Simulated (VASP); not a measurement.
# SiNi (P2_13) in VASP: relaxation of the atoms with PBEsol

Aim: the relaxation of the atoms of SiNi with PBEsol.

Everything below comes from runs of VASP 6.6.1. Logs are shortened: lines on timing, memory, paths and dates and some standing lists are left out, and cuts for length are marked.

## Step 1: The cell of the first run

It takes space group P2_13 (No. 198, cubic). The conventional cell has a = 4.556 Å, b = 4.556 Å, c = 4.556 Å, α = 90.00°, β = 90.00°, γ = 90.00°. Si (site symmetry 3) has 7 Ni at 2.38 to 2.47 Å and 6 Si at 2.81 Å within 3.1 Å. Within 3.1 Å of Ni (site symmetry 3) lie 7 Si at 2.38 to 2.47 Å and 6 Ni at 2.81 Å.

## Step 2: Relaxation of the atoms, PBEsol (11.82 Å³/atom)

Contents of INCAR:

```
PREC     = Accurate       # precision mode
ENCUT    = 520            # plane-wave cutoff, eV
EDIFF    = 1E-7           # SCF threshold, eV
ISMEAR   = 0              # smearing method
SIGMA    = 0.1            # smearing width, eV
LREAL    = F              # projectors in reciprocal space
LASPH    = T              # aspherical terms in the spheres
NELM     = 80             # most SCF steps
ALGO     = Normal         # electronic algorithm
ISIF     = 2              # what is computed and relaxed
LWAVE    = F              # write WAVECAR
LCHARG   = F              # write CHGCAR
GGA      = PS             # functional
IBRION   = 2              # ionic algorithm
NSW      = 50             # ionic steps
EDIFFG   = -0.01          # ionic threshold
```

Contents of KPOINTS:

```
Automatic mesh
0
Gamma
  8 8 8
```

Contents of POSCAR:

```
SiNi
1.0
    4.5556286445      0.0000000000      0.0000000000
    0.0000000000      4.5556286445      0.0000000000
    0.0000000000      0.0000000000      4.5556286445
Si Ni
4 4
Direct
    0.6537930740      0.1537930740      0.3462069260
    0.1537930740      0.3462069260      0.6537930740
    0.3462069260      0.6537930740      0.1537930740
    0.8462069260      0.8462069260      0.8462069260
    0.3516399001      0.8516399001      0.6483600999
    0.8516399001      0.6483600999      0.3516399001
    0.6483600999      0.3516399001      0.8516399001
    0.1483600999      0.1483600999      0.1483600999
```

Potentials or basis: VASP PAW PBE potentials, release 64 (Si, Ni).

Started as:

```bash
$ cat potpaw_PBE.64/Si/POTCAR potpaw_PBE.64/Ni/POTCAR > POTCAR
$ mpirun -np 1 vasp_std > vasp.out
```

OUTCAR:

```text
PREC = Accurate
   ENCUT = 520
   EDIFF = 1E-7
   ISMEAR = 0
   LREAL = F
   LASPH = T
   NELM = 80
   ISIF = 2
   GGA = PS
   IBRION = 2
   NSW = 50
   EDIFFG = -0.01

 ion  position               nearest neighbor table
   1  0.654  0.154  0.346-   5 2.38   6 2.43   7 2.43   8 2.43   7 2.47   6 2.47   8 2.47   2 2.81
                             4 2.81   3 2.81   3 2.81   2 2.81   4 2.81
   2  0.154  0.346  0.654-   6 2.38   5 2.43   7 2.43   8 2.43   5 2.47   8 2.47   7 2.47   1 2.81
                             3 2.81   3 2.81   4 2.81   1 2.81   4 2.81
   3  0.346  0.654  0.154-   7 2.38   6 2.43   5 2.43   8 2.43   6 2.47   5 2.47   8 2.47   1 2.81
                             2 2.81   2 2.81   1 2.81   4 2.81   4 2.81
   4  0.846  0.846  0.846-   8 2.38   6 2.43   7 2.43   5 2.43   7 2.47   6 2.47   5 2.47   2 2.81
                             3 2.81   1 2.81   1 2.81   2 2.81   3 2.81
   5  0.352  0.852  0.648-   1 2.38   2 2.43   3 2.43   4 2.43   3 2.47   2 2.47   4 2.47   8 2.81
                             8 2.81   6 2.81   7 2.81   7 2.81   6 2.81
   6  0.852  0.648  0.352-   2 2.38   1 2.43   3 2.43   4 2.43   1 2.47   4 2.47   3 2.47   8 2.81
                             5 2.81   7 2.81   8 2.81   7 2.81   5 2.81
   7  0.648  0.352  0.852-   3 2.38   2 2.43   1 2.43   4 2.43   2 2.47   1 2.47   4 2.47   8 2.81
                             5 2.81   6 2.81   6 2.81   5 2.81   8 2.81
   8  0.148  0.148  0.148-   4 2.38   2 2.43   3 2.43   1 2.43   3 2.47   2 2.47   1 2.47   5 2.81
                             6 2.81   7 2.81   5 2.81   6 2.81   7 2.81

  LATTYP: Found a simple cubic cell.
 ALAT       =     4.5556286445

  Lattice vectors:

 A1 = (   4.5556286445,   0.0000000000,   0.0000000000)
 A2 = (   0.0000000000,   4.5556286445,   0.0000000000)
 A3 = (   0.0000000000,   0.0000000000,   4.5556286445)

Analysis of symmetry for initial positions (statically):
=====================================================================
 Subroutine PRICEL returns:
 Original cell was already a primitive cell.

 Routine SETGRP: Setting up the symmetry group for a
 simple cubic supercell.

 Subroutine GETGRP returns: Found 12 space group operations
 (whereof  3 operations were pure point group operations)
 out of a pool of 48 trial point group operations.

The static configuration has the point symmetry C_3 .
 The point group associated with its full space group is T   .

Analysis of symmetry for dynamics (positions and initial velocities):
=====================================================================
 Subroutine PRICEL returns:
 Original cell was already a primitive cell.

 Routine SETGRP: Setting up the symmetry group for a
 simple cubic supercell.

 Subroutine GETGRP returns: Found 12 space group operations
 (whereof  3 operations were pure point group operations)
 out of a pool of 48 trial point group operations.

The dynamic configuration has the point symmetry C_3 .
 The point group associated with its full space group is T   .

 Subroutine INISYM returns: Found 12 space group operations
 (whereof  3 operations are pure point group operations),
 and found     1 'primitive' translations

----------------------------------------------------------------------------------------

                                     Primitive cell

  volume of cell :      94.5464

  direct lattice vectors                    reciprocal lattice vectors
     4.555628644  0.000000000  0.000000000     0.219508673  0.000000000  0.000000000
     0.000000000  4.555628644  0.000000000     0.000000000  0.219508673  0.000000000
     0.000000000  0.000000000  4.555628644     0.000000000  0.000000000  0.219508673

  length of vectors
     4.555628644  4.555628644  4.555628644     0.219508673  0.219508673  0.219508673

  position of ions in fractional coordinates (direct lattice)
     0.653793074  0.153793074  0.346206926
     0.153793074  0.346206926  0.653793074
     0.346206926  0.653793074  0.153793074
     0.846206926  0.846206926  0.846206926
     0.351639900  0.851639900  0.648360100
     0.851639900  0.648360100  0.351639900
     0.648360100  0.351639900  0.851639900
     0.148360100  0.148360100  0.148360100

  ion indices of the primitive-cell ions
   primitive index   ion index
                 1           1
                 2           2
                 3           3
                 4           4
                 5           5
                 6           6
                 7           7
                 8           8

----------------------------------------------------------------------------------------

 KPOINTS: Automatic mesh

Automatic generation of k-mesh.
 Grid dimensions read from file:
 generate k-points for:    8    8    8

 Generating k-lattice:

  Cartesian coordinates                     Fractional coordinates (reciprocal lattice)
     0.027438584  0.000000000  0.000000000     0.125000000  0.000000000  0.000000000
     0.000000000  0.027438584  0.000000000     0.000000000  0.125000000  0.000000000
     0.000000000  0.000000000  0.027438584     0.000000000  0.000000000  0.125000000

  Length of vectors
     0.027438584  0.027438584  0.027438584

  Shift w.r.t. Gamma in fractional coordinates (k-lattice)
     0.000000000  0.000000000  0.000000000

 Subroutine IBZKPT returns following result:
 ===========================================

 Found     45 irreducible k-points:

 Following reciprocal coordinates:
            Coordinates               Weight
  0.000000  0.000000  0.000000      1.000000
  0.125000  0.000000  0.000000      6.000000
  0.250000  0.000000  0.000000      6.000000
  0.375000  0.000000  0.000000      6.000000
  0.500000  0.000000  0.000000      3.000000
  0.125000  0.125000  0.000000     12.000000
[... 16 lines left out ...]
  0.250000  0.125000  0.125000     24.000000
  0.375000  0.125000  0.125000     24.000000
 [... further k-points ...]
   k-points           NKPTS =     45   k-points in BZ     NKDIM =     45   number of bands    NBANDS=     33
   number of dos      NEDOS =    301   number of ions     NIONS =      8
   total plane-waves  NPLWV =  46656
   dimension x,y,z NGX =    36 NGY =   36 NGZ =   36
   dimension x,y,z NGXF=    72 NGYF=   72 NGZF=   72
   ions per type =               4   4
   NGX,Y,Z   is equivalent  to a cutoff of  13.14, 13.14, 13.14 a.u.
   NGXF,Y,Z  is equivalent  to a cutoff of  26.27, 26.27, 26.27 a.u.
 SYSTEM =  unknown system
   PREC   = accura    normal or accurate (medium, high low for compatibility)
   ISTART =      0    job   : 0-new  1-cont  2-samecut
   ICHARG =      2    charge: 1-file 2-atom 10-const
   ISPIN  =      1    spin polarized calculation?
   LNONCOLLINEAR =      F non collinear calculations
   LSORBIT =      F    spin-orbit coupling
   LASPH  =      T    aspherical Exc in radial PAW
   ENCUT  =  520.0 eV  38.22 Ry    6.18 a.u.   8.47  8.47  8.47*2*pi/ulx,y,z
   NELM   =     80;   NELMIN=  2; NELMDL= -5     # of ELM steps
   EDIFF  = 0.1E-06   stopping-criterion for ELM
   LREAL  =      F    real-space projection
   EDIFFG = -.1E-01   stopping-criterion for IOM
   NSW    =     50    number of steps for IOM
   IBRION =      2    ionic relax: 0-MD 1-quasi-New 2-CG
   NFREE  =      1    steps in history (QN), initial steepest desc. (CG)
   ISIF   =      2    stress and relaxation
   ISYM   =      2    0-nonsym 1-usesym 2-fastsym
   POTIM  = 0.5000    time-step for ionic-motion
   TEBEG  =    0.0;   TEEND  =   0.0 temperature during run
   PSTRESS=    0.0 pullay stress
   NELECT =      56.0000    total number of electrons
   NUPDOWN=      -1.0000    fix difference up-down
   EMIN   =  10.00;   EMAX   =-10.00  energy-range for DOS
   EFERMI =   0.00;   METHOD = LEGACY
   ISMEAR =     0;   SIGMA  =   0.10  broadening in eV -4-tet -1-fermi 0-gaus
   EFERMI_NEDOS =   21; number of points for ismear=-14 and -15
   IALGO  =     38    algorithm
   IMIX   =      4    mixing-type and parameters
     AMIX     =   0.40;   BMIX     =  1.00
     AMIX_MAG =   1.60;   BMIX_MAG =  1.00
  volume/ion in A,a.u.               =      11.82        79.75
  Fermi-wavevector in a.u.,A,eV,Ry     =   1.374852  2.598093 25.717967  1.890217
  Thomas-Fermi vector in A             =   2.500241
   LORBIT       =      0    0 simple, 1 ext, 2 COOP (PROOUT), +10 PAW based schemes
   GGA     = PS    functional components
   LHFCALC =     F    Hartree Fock is set to
   AEXX    =    0.0000 exact exchange contribution
   IVDW    =     0    specifies the selected vdW correction
   LEPSILON=     F    determine dielectric tensor
   LRPA    =     F    only Hartree local field effects (RPA)
 conjugate gradient relaxation of ions
 non-spin polarized calculation
 Gauss-broadening in eV      SIGMA  =   0.10
  energy-cutoff  :      520.00
  volume of cell :       94.55
 maximum number of plane-waves:      2564
 NGX is ok and might be reduce to    36

--------------------------------------- Ionic step        1  -------------------------------------------

 number of electron      55.9999995 magnetization

 Free energy of the ion-electron system (eV)
  ---------------------------------------------------
  ext. energy  EPLUGINS =         0.00000000
  ---------------------------------------------------
  free energy    TOTEN  =       -51.41761364 eV

  energy without entropy =      -51.40668753  energy(sigma->0) =      -51.41215059

------------------------ aborting loop because EDIFF is reached ----------------------------------------

  FORCE on cell =-STRESS in cart. coord.  units (eV):
  Direction    XX          YY          ZZ          XY          YZ          ZX
  --------------------------------------------------------------------------------------
  -------------------------------------------------------------------------------------
  Total       -5.8911787     -5.8911787     -5.8911787     -0.0000000     -0.0000000     -0.0000000
  in kB      -99.8315549    -99.8315549    -99.8315549     -0.0000000     -0.0000000     -0.0000000
  external PRESSURE =     -99.8315549 kB  Pullay stress =       0.0000000 kB
[... 153 lines left out ...]
  energy  without entropy=      -51.4069732749  energy(sigma->0) =      -51.41243571

--------------------------------------- Ionic step        5  -------------------------------------------

 number of electron      55.9999990 magnetization

 Free energy of the ion-electron system (eV)
  ---------------------------------------------------
  ext. energy  EPLUGINS =         0.00000000
  ---------------------------------------------------
  free energy    TOTEN  =       -51.41793812 eV

  energy without entropy =      -51.40701146  energy(sigma->0) =      -51.41247479

 E-fermi :  11.2273     XC(G=0): -12.5015

 val. band max:       11.1666162932   @ k =   0.3750   0.1250   0.0000
 cond. band min:      11.2414282515   @ k =   0.2500   0.2500   0.2500
 fundamental gap:      0.0748119583
 Fermi energy:        11.2273370995

 k-point     1 :       0.0000    0.0000    0.0000
  band No.  band energies     occupation
      1      -2.5788      2.00000
      2       2.7045      2.00000
      3       2.7045      2.00000
      4       2.7045      2.00000
      5       5.2140      2.00000
      6       5.2140      2.00000
[... 853 lines left out ...]
     32      12.9342      0.00000
     33      13.3043      0.00000

 [... further k-points ...]

------------------------ aborting loop because EDIFF is reached ----------------------------------------

  FORCE on cell =-STRESS in cart. coord.  units (eV):
  Direction    XX          YY          ZZ          XY          YZ          ZX
  --------------------------------------------------------------------------------------
  -------------------------------------------------------------------------------------
  Total       -5.8637936     -5.8637936     -5.8637936      0.0000000      0.0000000      0.0000000
  in kB      -99.3674879    -99.3674879    -99.3674879      0.0000000      0.0000000      0.0000000
  external PRESSURE =     -99.3674879 kB  Pullay stress =       0.0000000 kB
[... 23 lines left out ...]
  FREE ENERGIE OF THE ION-ELECTRON SYSTEM (eV)
  ---------------------------------------------------
  free  energy   TOTEN  =       -51.4179381234 eV

  energy  without entropy=      -51.4070114578  energy(sigma->0) =      -51.41247479

 reached required accuracy - stopping structural energy minimisation
```

Wall time 3.7 min (1 thread of Intel Xeon Platinum 8559C (Emerald Rapids), shared host); peak memory 0.27 GiB.

Results:

| Item | Value |
| --- | --- |
| Free energy | -51.4179 eV |
| Energy gained by relaxing | 0.0 meV/atom |
| Ionic steps | 5 |
| Pressure after relaxing | -9.9 GPa |
| Largest force after relaxing | 0.005 eV/Å |
| Band gap on the k mesh | zero (bands 28 and 29 overlap by 1.13 eV) |

Forces in eV/Å, atoms in the order of the input:
```
Si  -0.003 -0.003  0.003
Si  -0.003  0.003 -0.003
Si   0.003 -0.003 -0.003
Si   0.003  0.003  0.003
Ni   0.002  0.002 -0.002
Ni   0.002 -0.002  0.002
Ni  -0.002  0.002  0.002
Ni  -0.002 -0.002 -0.002
```

Step by step:
```csv
step,energy change (eV),largest force (eV/Å),pressure (GPa)
1,0.0000,0.0205,-9.98
2,-0.0001,0.0176,-9.97
3,-0.0003,0.0101,-9.92
4,-0.0003,0.0101,-9.93
5,-0.0003,0.0049,-9.94
```

Final structure:
```
CELL_PARAMETERS angstrom
4.55563 0.00000 0.00000
0.00000 4.55563 0.00000
0.00000 0.00000 4.55563
ATOMIC_POSITIONS crystal
Si 0.65415 0.15415 0.34585
Si 0.15415 0.34585 0.65415
Si 0.34585 0.65415 0.15415
Si 0.84585 0.84585 0.84585
Ni 0.35232 0.85232 0.64768
Ni 0.85232 0.64768 0.35232
Ni 0.64768 0.35232 0.85232
Ni 0.14768 0.14768 0.14768
```

Caveat: the PAW data sets were made with another functional, which shifts forces and pressure a little.

The gap in the log of VASP goes by the Fermi energy; the results here count the filled bands.